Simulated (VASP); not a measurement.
# CoCl2O2 (C2/m) in VASP: notebook

The runs below take CoCl2O2 through single point, with PBE.

Program: VASP 6.6.1. These are calculated values, not measurements. Logs are shortened: lines on timing, memory, paths and dates and some standing lists are left out, and cuts for length are marked.

## (1) The cell of the first run

It takes space group C2/m (No. 12, monoclinic). The conventional cell has a = 7.162 Å, b = 7.854 Å, c = 3.483 Å, α = 90.00°, β = 96.93°, γ = 90.00°. Within 2.2 Å of Co (site symmetry 2/m) lie 2 O at 1.63 Å. Cl (site symmetry m) has 2 Co at 2.38 to 2.45 Å and 4 O at 2.88 to 2.94 Å within 3.1 Å. Within 2.2 Å of O (site symmetry 2) lie 1 Co at 1.63 Å.

## (2) Single point, PBE

INCAR

```
  PREC = Accurate
  ENCUT = 520
  EDIFF = 1E-7
  ISMEAR = -1
  SIGMA = 0.05
  LREAL = F
  LASPH = T
  NELM = 80
  ALGO = Normal
  ISIF = 2
  LWAVE = F
  LCHARG = F
  GGA = PE
  NBANDS = 26
```

KPOINTS

```
Automatic mesh
0
Gamma
  5 5 8
```

POSCAR

```
CoCl2O2
1.0
    3.5808710000     -3.9269530000      0.0000000000
    3.5808710000      3.9269530000      0.0000000000
   -0.4203970000      0.0000000000      3.4576140000
Co Cl O
1 2 2
Direct
    0.0000000000      0.0000000000      0.0000000000
    0.7655230000      0.7655230000      0.4279410000
    0.2344770000      0.2344770000      0.5720590000
    0.7918370000      0.2081630000      0.0000000000
    0.2081630000      0.7918370000      0.0000000000
```

Potentials or basis: VASP PAW PBE potentials, release 64 (Co, Cl, O).

Launch:

```
> cat potpaw_PBE.64/Co/POTCAR potpaw_PBE.64/Cl/POTCAR potpaw_PBE.64/O/POTCAR > POTCAR
> mpirun -np 1 vasp_std > vasp.out
```

OUTCAR:

```text
PREC = Accurate
   ENCUT = 520
   EDIFF = 1E-7
   ISMEAR = -1
   LREAL = F
   LASPH = T
   NELM = 80
   ISIF = 2
   GGA = PE

 ion  position               nearest neighbor table
   1  0.000  0.000  0.000-   4 1.63   5 1.63   2 2.38   3 2.38   3 2.45   2 2.45
   2  0.766  0.766  0.428-   1 2.38   1 2.45
   3  0.234  0.234  0.572-   1 2.38   1 2.45
   4  0.792  0.208  0.000-   1 1.63
   5  0.208  0.792  0.000-   1 1.63

  LATTYP: Found a base centered monoclinic cell.
 ALAT       =     7.1617420000
 B/A-ratio  =     1.0966474358
 C/A-ratio  =     0.4863449989
 COS(beta)  =    -0.1206970018

  Lattice vectors:

 A1 = (   3.5808710000,  -3.9269530000,   0.0000000000)
 A2 = (   3.5808710000,   3.9269530000,   0.0000000000)
 A3 = (  -0.4203970000,   0.0000000000,   3.4576140000)

Analysis of symmetry for initial positions (statically):
=====================================================================
 Subroutine PRICEL returns:
 Original cell was already a primitive cell.

 Routine SETGRP: Setting up the symmetry group for a
 base centered monoclinic supercell.

 Subroutine GETGRP returns: Found  4 space group operations
 (whereof  4 operations were pure point group operations)
 out of a pool of  4 trial point group operations.

The static configuration has the point symmetry C_2h.

Analysis of symmetry for dynamics (positions and initial velocities):
=====================================================================
 Subroutine PRICEL returns:
 Original cell was already a primitive cell.

 Routine SETGRP: Setting up the symmetry group for a
 base centered monoclinic supercell.

 Subroutine GETGRP returns: Found  4 space group operations
 (whereof  4 operations were pure point group operations)
 out of a pool of  4 trial point group operations.

The dynamic configuration has the point symmetry C_2h.

 Subroutine INISYM returns: Found  4 space group operations
 (whereof  4 operations are pure point group operations),
 and found     1 'primitive' translations

----------------------------------------------------------------------------------------

                                     Primitive cell

  volume of cell :      97.2413

  direct lattice vectors                    reciprocal lattice vectors
     3.580871000 -3.926953000  0.000000000     0.139630833 -0.127325181  0.016977136
     3.580871000  3.926953000  0.000000000     0.139630833  0.127325181  0.016977136
    -0.420397000  0.000000000  3.457614000     0.000000000  0.000000000  0.289216784

  length of vectors
     5.314470527  5.314470527  3.483077405     0.189727948  0.189727948  0.289216784

  position of ions in fractional coordinates (direct lattice)
     0.000000000  0.000000000  0.000000000
     0.765523000  0.765523000  0.427941000
     0.234477000  0.234477000  0.572059000
     0.791837000  0.208163000  0.000000000
     0.208163000  0.791837000  0.000000000

  ion indices of the primitive-cell ions
   primitive index   ion index
                 1           1
                 2           2
                 3           3
                 4           4
                 5           5

----------------------------------------------------------------------------------------

 KPOINTS: Automatic mesh

Automatic generation of k-mesh.
 Grid dimensions read from file:
 generate k-points for:    5    5    8

 Generating k-lattice:

  Cartesian coordinates                     Fractional coordinates (reciprocal lattice)
     0.027926167 -0.025465036  0.003395427     0.200000000  0.000000000 -0.000000000
     0.027926167  0.025465036  0.003395427     0.000000000  0.200000000 -0.000000000
     0.000000000  0.000000000  0.036152098     0.000000000  0.000000000  0.125000000

  Length of vectors
     0.037945590  0.037945590  0.036152098

  Shift w.r.t. Gamma in fractional coordinates (k-lattice)
     0.000000000  0.000000000  0.000000000

 Subroutine IBZKPT returns following result:
 ===========================================

 Found     63 irreducible k-points:

 Following reciprocal coordinates:
            Coordinates               Weight
  0.000000  0.000000  0.000000      1.000000
  0.200000  0.000000 -0.000000      4.000000
  0.400000 -0.000000 -0.000000      4.000000
  0.200000  0.200000 -0.000000      2.000000
  0.400000  0.200000 -0.000000      4.000000
 -0.400000  0.200000  0.000000      4.000000
[... 16 lines left out ...]
 -0.200000 -0.400000  0.125000      4.000000
 -0.200000 -0.200000  0.125000      2.000000
 [... further k-points ...]
   k-points           NKPTS =     63   k-points in BZ     NKDIM =     63   number of bands    NBANDS=     26
   number of dos      NEDOS =    301   number of ions     NIONS =      5
   total plane-waves  NPLWV =  44800
   dimension x,y,z NGX =    40 NGY =   40 NGZ =   28
   dimension x,y,z NGXF=    80 NGYF=   80 NGZF=   56
   ions per type =               1   2   2
   NGX,Y,Z   is equivalent  to a cutoff of  12.51, 12.51, 13.36 a.u.
   NGXF,Y,Z  is equivalent  to a cutoff of  25.03, 25.03, 26.73 a.u.
 SYSTEM =  unknown system
   PREC   = accura    normal or accurate (medium, high low for compatibility)
   ISTART =      0    job   : 0-new  1-cont  2-samecut
   ICHARG =      2    charge: 1-file 2-atom 10-const
   ISPIN  =      1    spin polarized calculation?
   LNONCOLLINEAR =      F non collinear calculations
   LSORBIT =      F    spin-orbit coupling
   LASPH  =      T    aspherical Exc in radial PAW
   ENCUT  =  520.0 eV  38.22 Ry    6.18 a.u.   9.88  9.88  6.48*2*pi/ulx,y,z
   NELM   =     80;   NELMIN=  2; NELMDL= -5     # of ELM steps
   EDIFF  = 0.1E-06   stopping-criterion for ELM
   LREAL  =      F    real-space projection
   EDIFFG = 0.1E-05   stopping-criterion for IOM
   NSW    =      0    number of steps for IOM
   IBRION =     -1    ionic relax: 0-MD 1-quasi-New 2-CG
   NFREE  =      0    steps in history (QN), initial steepest desc. (CG)
   ISIF   =      2    stress and relaxation
   ISYM   =      2    0-nonsym 1-usesym 2-fastsym
   POTIM  = 0.5000    time-step for ionic-motion
   TEBEG  =    0.0;   TEEND  =   0.0 temperature during run
   PSTRESS=    0.0 pullay stress
   NELECT =      35.0000    total number of electrons
   NUPDOWN=      -1.0000    fix difference up-down
   EMIN   =  10.00;   EMAX   =-10.00  energy-range for DOS
   EFERMI =   0.00;   METHOD = LEGACY
   ISMEAR =    -1;   SIGMA  =   0.05  broadening in eV -4-tet -1-fermi 0-gaus
   EFERMI_NEDOS =   21; number of points for ismear=-14 and -15
   IALGO  =     38    algorithm
   IMIX   =      4    mixing-type and parameters
     AMIX     =   0.40;   BMIX     =  1.00
     AMIX_MAG =   1.60;   BMIX_MAG =  1.00
  volume/ion in A,a.u.               =      19.45       131.24
  Fermi-wavevector in a.u.,A,eV,Ry     =   1.164521  2.200625 18.450976  1.356108
  Thomas-Fermi vector in A             =   2.301058
   LORBIT       =      0    0 simple, 1 ext, 2 COOP (PROOUT), +10 PAW based schemes
   GGA     = PE    functional components
   LHFCALC =     F    Hartree Fock is set to
   AEXX    =    0.0000 exact exchange contribution
   IVDW    =     0    specifies the selected vdW correction
   LEPSILON=     F    determine dielectric tensor
   LRPA    =     F    only Hartree local field effects (RPA)
 non-spin polarized calculation
  energy-cutoff  :      520.00
  volume of cell :       97.24
 maximum number of plane-waves:      2635
   NGX = 19   NGY = 19   NGZ = 13

 number of electron      34.9999992 magnetization

 Free energy of the ion-electron system (eV)
  ---------------------------------------------------
  ext. energy  EPLUGINS =         0.00000000
  ---------------------------------------------------
  free energy    TOTEN  =       -20.53767551 eV

  energy without entropy =      -20.46836220  energy(sigma->0) =      -20.50301885

 E-fermi :   0.1772     XC(G=0):  -8.5889

 val. band max:        0.1745483191   @ k =  -0.4000   0.2000   0.3750
 cond. band min:       0.1836701147   @ k =  -0.4000   0.4000   0.2500
 fundamental gap:      0.0091217956
 Fermi energy:         0.1771738064

 k-point     1 :       0.0000    0.0000    0.0000
  band No.  band energies     occupation
      1     -17.8585      2.00000
      2     -16.9253      2.00000
      3     -14.2437      2.00000
      4     -13.9429      2.00000
      5      -5.1550      2.00000
      6      -4.8347      2.00000
[... 18 lines left out ...]
     25       9.6616      0.00000
     26       9.9900      0.00000

 k-point     2 :       0.2000    0.0000   -0.0000
  band No.  band energies     occupation
      1     -17.8439      2.00000
      2     -16.9356      2.00000
      3     -14.2375      2.00000
      4     -13.9697      2.00000
      5      -5.1593      2.00000
      6      -4.7624      2.00000
[... 18 lines left out ...]
     25       9.9815      0.00000
     26      10.0857      0.00000

 k-point     3 :       0.4000   -0.0000   -0.0000
  band No.  band energies     occupation
      1     -17.8194      2.00000
      2     -16.9531      2.00000
      3     -14.2246      2.00000
      4     -14.0156      2.00000
      5      -5.1941      2.00000
      6      -4.6426      2.00000
[... 18 lines left out ...]
     25      10.2498      0.00000
     26      10.9497      0.00000

 k-point     4 :       0.2000    0.2000   -0.0000
  band No.  band energies     occupation
      1     -17.8307      2.00000
      2     -16.9430      2.00000
      3     -14.2234      2.00000
      4     -14.0075      2.00000
      5      -5.1770      2.00000
      6      -4.7037      2.00000
[... 18 lines left out ...]
     25      10.0137      0.00000
     26      10.4837      0.00000
[... 496 lines left out ...]
      1     -17.7713      2.00000
      2     -16.9590      2.00000
      3     -14.2109      2.00000
      4     -14.0046      2.00000
      5      -5.2615      2.00000
      6      -4.4381      2.00000
[... 18 lines left out ...]
     25      10.8761      0.00000
     26      11.0262      0.00000

 k-point    23 :      -0.2000   -0.4000    0.1250
  band No.  band energies     occupation
      1     -17.7919      2.00000
      2     -16.9468      2.00000
      3     -14.1859      2.00000
      4     -14.0029      2.00000
      5      -5.2009      2.00000
      6      -4.5550      2.00000
[... 18 lines left out ...]
     25      10.7319      0.00000
     26      11.1061      0.00000

 k-point    24 :      -0.2000   -0.2000    0.1250
  band No.  band energies     occupation
      1     -17.8145      2.00000
      2     -16.9310      2.00000
      3     -14.1857      2.00000
      4     -13.9750      2.00000
      5      -5.1672      2.00000
      6      -4.6701      2.00000
[... 18 lines left out ...]
     25      10.3933      0.00000
     26      10.4959      0.00000

 [... further k-points ...]
[... 5 lines left out ...]
  --------------------------------------------------------------------------------------
  -------------------------------------------------------------------------------------
  Total       -1.0476406     -1.3799666     -1.1084065      0.0000000      0.0000000     -0.1718875
  in kB      -17.2612409    -22.7367445    -18.2624392      0.0000000      0.0000000     -2.8320701
  external PRESSURE =     -19.4201415 kB  Pullay stress =       0.0000000 kB

 VOLUME and BASIS-vectors are now :
 -----------------------------------------------------------------------------
  energy-cutoff  :      520.00
  volume of cell :       97.24
      direct lattice vectors                 reciprocal lattice vectors
     3.580871000 -3.926953000  0.000000000     0.139630833 -0.127325181  0.016977136
     3.580871000  3.926953000  0.000000000     0.139630833  0.127325181  0.016977136
    -0.420397000  0.000000000  3.457614000     0.000000000  0.000000000  0.289216784

 POSITION                                       TOTAL-FORCE (eV/Angst)
 -----------------------------------------------------------------------------------
      0.00000      0.00000      0.00000         0.000000      0.000000     -0.000000
      5.30257      0.00000      1.47965         0.361363      0.000000      0.129830
      1.43877      0.00000      1.97796        -0.361363      0.000000     -0.129830
      3.58087     -2.29206      0.00000        -0.000000     -0.498927     -0.000000
      3.58087      2.29206      0.00000         0.000000      0.498927      0.000000
 -----------------------------------------------------------------------------------
    total drift:                                0.000000     -0.000000     -0.000000

  FREE ENERGIE OF THE ION-ELECTRON SYSTEM (eV)
  ---------------------------------------------------
  free  energy   TOTEN  =       -20.5376755143 eV

  energy  without entropy=      -20.4683621955  energy(sigma->0) =      -20.50301885
```

Wall time 5.3 min (1 thread of Intel Xeon Platinum 8259CL at 2.50GHz (Skylake/Cascade Lake), shared host); peak memory 0.29 GiB.

Results:

| Property | Result |
| --- | --- |
| Free energy | -20.5377 eV |
| Pressure | -1.9 GPa |
| Largest force | 0.499 eV/Å |

Forces on the atoms (eV/Å):
```
Co   0.000  0.000  0.000
Cl   0.361  0.000  0.130
Cl  -0.361  0.000 -0.130
O    0.000 -0.499  0.000
O    0.000  0.499  0.000
```

Caveat: an odd number of electrons without spin polarisation forces a metal; a magnetic or distorted state may lie lower; the run has no spin polarisation; semilocal functionals often make such compounds metallic where correlation or magnetic order opens a gap, which also shifts bond lengths. Spin polarisation is off, so any magnetic state and its effect on volume and gap are missing.

## (3) Single point, PBE, collinear spin, ferromagnetic start

INCAR

```
  PREC = Accurate
  ENCUT = 520
  EDIFF = 1E-6
  ISMEAR = -1
  SIGMA = 0.005
  LREAL = False
  LASPH = True
  NELM = 150
  ALGO = Normal
  ISIF = 2
  LWAVE = False
  LCHARG = True
  ISPIN = 2
  MAGMOM = 2 0 0 0 0
  LORBIT = 11
  LMAXMIX = 4
  GGA = PE
  LELF = True
  LVHAR = True
  NBANDS = 30
```

KPOINTS

```
regular mesh
0
Gamma
  4 4 7
```

POSCAR is that of step 2.

Potentials or basis: VASP PAW PBE potentials, release 64 (Co, Cl, O).

Launch:

```
> cat potpaw_PBE.64/Co/POTCAR potpaw_PBE.64/Cl/POTCAR potpaw_PBE.64/O/POTCAR > POTCAR
> mpirun -np 1 vasp_std > vasp.out
```

OUTCAR:

```text
PREC = Accurate
   ENCUT = 520
   EDIFF = 1E-6
   ISMEAR = -1
   LREAL = False
   LASPH = True
   NELM = 150
   ISIF = 2
   ISPIN = 2
   LORBIT = 11
   GGA = PE

 ion  position               nearest neighbor table
   1  0.000  0.000  0.000-   4 1.63   5 1.63   2 2.38   3 2.38   3 2.45   2 2.45
   2  0.766  0.766  0.428-   1 2.38   1 2.45
   3  0.234  0.234  0.572-   1 2.38   1 2.45
   4  0.792  0.208  0.000-   1 1.63
   5  0.208  0.792  0.000-   1 1.63

  LATTYP: Found a base centered monoclinic cell.
 ALAT       =     7.1617420000
[... 1772 lines left out ...]
     3.580871000  3.926953000  0.000000000     0.139630833  0.127325181  0.016977136
    -0.420397000  0.000000000  3.457614000     0.000000000  0.000000000  0.289216784

 POSITION                                       TOTAL-FORCE (eV/Angst)
 -----------------------------------------------------------------------------------
      0.00000      0.00000      0.00000        -0.000000      0.000000      0.000000
      5.30257      0.00000      1.47965         0.252902      0.000000      0.105137
      1.43877      0.00000      1.97796        -0.252902      0.000000     -0.105137
      3.58087     -2.29206      0.00000        -0.000000     -0.568293      0.000000
      3.58087      2.29206      0.00000        -0.000000      0.568293     -0.000000
 -----------------------------------------------------------------------------------
    total drift:                                0.000000      0.000000     -0.000000

  FREE ENERGIE OF THE ION-ELECTRON SYSTEM (eV)
  ---------------------------------------------------
  free  energy   TOTEN  =       -20.6109188893 eV

  energy  without entropy=      -20.6104138982  energy(sigma->0) =      -20.61066639

 total charge

# of ion       s       p       d       tot
------------------------------------------
    1        0.464   0.838   7.193   8.495
    2        1.618   3.403   0.000   5.021
    3        1.618   3.403   0.000   5.021
    4        1.618   3.189   0.000   4.807
    5        1.618   3.189   0.000   4.807
--------------------------------------------------
tot          6.936  14.023   7.193  28.152

 magnetization (x)

# of ion       s       p       d       tot
------------------------------------------
    1        0.000   0.002   0.822   0.824
    2        0.004   0.055   0.000   0.059
    3        0.004   0.055   0.000   0.059
    4        0.000  -0.004   0.000  -0.004
    5        0.000  -0.004   0.000  -0.004
--------------------------------------------------
tot          0.008   0.104   0.822   0.934
```

stdout:

```text
POSCAR found type information on POSCAR CoClO
 POSCAR found :  3 types and       5 ions
 scaLAPACK will be used
 LDA part: xc-table for (Slater+PW92), standard interpolation
 POSCAR, INCAR and KPOINTS ok, starting setup
 FFT: planning ... GRIDC
 FFT: planning ... GRID_SOFT
 FFT: planning ... GRID
 WAVECAR not read
 entering main loop
```

It took 2.9 min on 1 thread of Intel Xeon Platinum 8488C (Sapphire Rapids), shared host; peak memory 0.33 GiB.

Results:

```yaml
Free_energy: -20.6109 eV
Pressure: -1.5 GPa
Largest_force: 0.568 eV/Å
Band_gap_on_the_k_mesh: zero (filled and empty bands overlap)
Net_moment: 1.00 μB per cell
Site_moments: Co +0.82; Cl +0.06; O -0.00 μB
Valence_electrons_inside_the_program's_atomic_spheres: Co 8.49; Cl 5.02; O 4.81
```

Forces on the atoms (eV/Å):
```
Co   0.000  0.000  0.000
Cl   0.253  0.000  0.105
Cl  -0.253  0.000 -0.105
O    0.000 -0.568  0.000
O    0.000  0.568  0.000
```

Caveat: a cell with one magnetic atom can't hold antiferromagnetic order, which such compounds often take; semilocal functionals often make such compounds metallic where correlation or magnetic order opens a gap, which also shifts bond lengths.
